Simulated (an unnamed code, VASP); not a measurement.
# HgTe: VASP beside the unnamed code

Contents of INCAR:

```
PREC = Accurate
ENCUT = 520
EDIFF = 1E-6
ISMEAR = 0
SIGMA = 0.15
LREAL = False
LASPH = True
NELM = 100
ALGO = Normal
ISIF = 2
LWAVE = False
LCHARG = True
GGA = PS
LELF = True
LVHAR = True
NBANDS = 16
```

The input KPOINTS:

```
regular mesh
0
Gamma
  16 16 16
```

POSCAR

```
HgTe
1.0
    0.0000000000      3.1744890708      3.4186805378
    3.1744890708      0.0000000000      3.4186805378
    3.1744890708      3.1744890708      0.0000000000
Hg Te
1 1
Direct
    0.0000000000      0.0000000000      0.0000000000
    0.7500000000      0.7500000000      0.7500000000
```

Input for the unnamed code:

```yaml
crystal:
  lattice:
    - [0.0, 3.1744890708, 3.4186805378]
    - [3.1744890708, 0.0, 3.4186805378]
    - [3.1744890708, 3.1744890708, 0.0]
  atoms:
    - { symbol: Hg, position: [0.0, 0.0, 0.0] }
    - { symbol: Te, position: [0.75, 0.75, 0.75] }
basis:
  ecutwfc: 420
kpoints:
  mp_grid: { grid: [16, 16, 16] }
hamiltonian:
  xc: pbesol
scf:
  occupations: { method: gaussian, width: 0.15 }
output:
  forces: true
  stress: true
  eigenvalues: true
```

Change from the starting cell: strain -0.025 along x and y, +0.050 along z, atoms carried along.

Alike in both runs: task single point; functional PBEsol; k mesh 16 × 16 × 16; occupations gaussian, width 0.15 eV; no spin polarisation.

|  | VASP | unnamed code |
| --- | --- | --- |
| version | VASP 6.6.1 | unnamed code |
| potentials or method | VASP PAW PBE potentials, release 64 (Hg, Te) | scalar-relativistic, plane waves, PAW |
| plane-wave cutoff (eV) | 520 | 420 |
| valence electrons in the cell | 18 | 36 |

```tsv
	VASP	unnamed code	unnamed code less VASP
gap on the k mesh at the Fermi level (eV)	none	none	-
pressure (GPa)	0.1	-0.1	-0.11
traceless stress, the component that is largest in VASP (GPa)	-0.90	-0.90	0.000
```

VASP's potentials were made for PBE, not for PBEsol. A gap of «none» marks a metal or a gap that the smearing closes. VASP's potentials hold 18 valence electrons a cell and the unnamed code's 36, so a difference there can come from the potentials and not from the codes.

Neither program's run includes spin-orbit coupling.

How long it took:

- unnamed code: 25 s of wall time on 2 threads of an Intel Xeon at 2.7 GHz, started by `dft run input.yaml --threads 2 --pin off --max-ram 5120MiB --backend cpu --events-out ev --progress --plain --runs-dir out`.

Each run was timed once on a shared host, so it is rough. A time includes anything else that the run computed. The unnamed code was a development build. These times show the scale of the cost.
